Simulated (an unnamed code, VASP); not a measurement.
# One calculation of C, two programs

The input INCAR:

```
SYSTEM = C
ALGO = Normal ; EDIFF = 1E-6
ENCUT = 520 ; ISIF = 2
ISMEAR = 0 ; LASPH = .True.
LCHARG = .False. ; LREAL = .False.
LWAVE = .False. ; NBANDS = 11
NELM = 100 ; PREC = Accurate
SIGMA = 0.05
```

KPOINTS

```
k-points
0
Gamma
  12 12 12
  0 0 0
```

POSCAR

```
C
1.0
    0.0000000000      1.7516377798      1.7943777417
    1.7516377798      0.0000000000      1.7943777417
    1.7516377798      1.7516377798      0.0000000000
C
2
Direct
    0.5000000000      0.5000000000      0.5000000000
    0.7500000000      0.7500000000      0.7500000000
```

Input for the unnamed code:

```yaml
crystal:
  lattice:
    - [0.0, 1.7516377798, 1.7943777417]
    - [1.7516377798, 0.0, 1.7943777417]
    - [1.7516377798, 1.7516377798, 0.0]
  atoms:
    - { symbol: C, position: [0.5, 0.5, 0.5] }
    - { symbol: C, position: [0.75, 0.75, 0.75] }
basis:
  ecutwfc: 520.0
kpoints:
  mp_grid: { grid: [12, 12, 12] }
hamiltonian:
  xc: lda
  pseudopotentials: { kind: paw, paw: { folder: soft_1 } }
scf:
  occupations: { method: gaussian, width: 0.05 }
output:
  forces: true
  stress: true
  eigenvalues: true
```

Alike in both runs: task single point; functional LDA; k mesh 12 × 12 × 12; occupations gaussian, width 0.05 eV; no spin polarisation.

|  | VASP | unnamed code |
| --- | --- | --- |
| version | VASP 6.6.1 | unnamed code |
| potentials or method | VASP PAW LDA potentials, release 64 (C), cutoff 520 eV | scalar-relativistic, plane waves, PAW |
| valence electrons in the cell | 8 | 8 |

|  | VASP | unnamed code | unnamed code less VASP |
| --- | --- | --- | --- |
| gap on the k mesh at the Fermi level (eV) | 3.89 | 3.90 | +0.008 |
| least direct gap on the mesh (eV) | 5.41 | 5.40 | -0.002 |
| pressure (GPa) | 1.7 | 0.0 | -1.70 |
| traceless stress, the component that is largest in VASP (GPa) | -15.72 | -15.75 | -0.027 |

LDA's correlation is that of Perdew and Zunger in VASP and of Perdew and Wang (1992) in the unnamed code.

Run times:

|  | unnamed code | VASP |
| --- | --- | --- |
| wall time | 1.2 s | not given |
| run on | 1 thread | 1 core |
| processor | Arm Neoverse V2 | Intel Xeon 6975P-C |
| launch command | `dft run input.yaml --threads 1 --pin off --max-ram 2048MiB --backend cpu --events-out ev --progress --plain --runs-dir out` | `mpirun -np 1 vasp_std > vasp.out` |

Each run was timed once on a host shared with other jobs, which can slow it. A run may also have computed things that aren't shown. The unnamed code was a development build. These times show the scale of the cost.
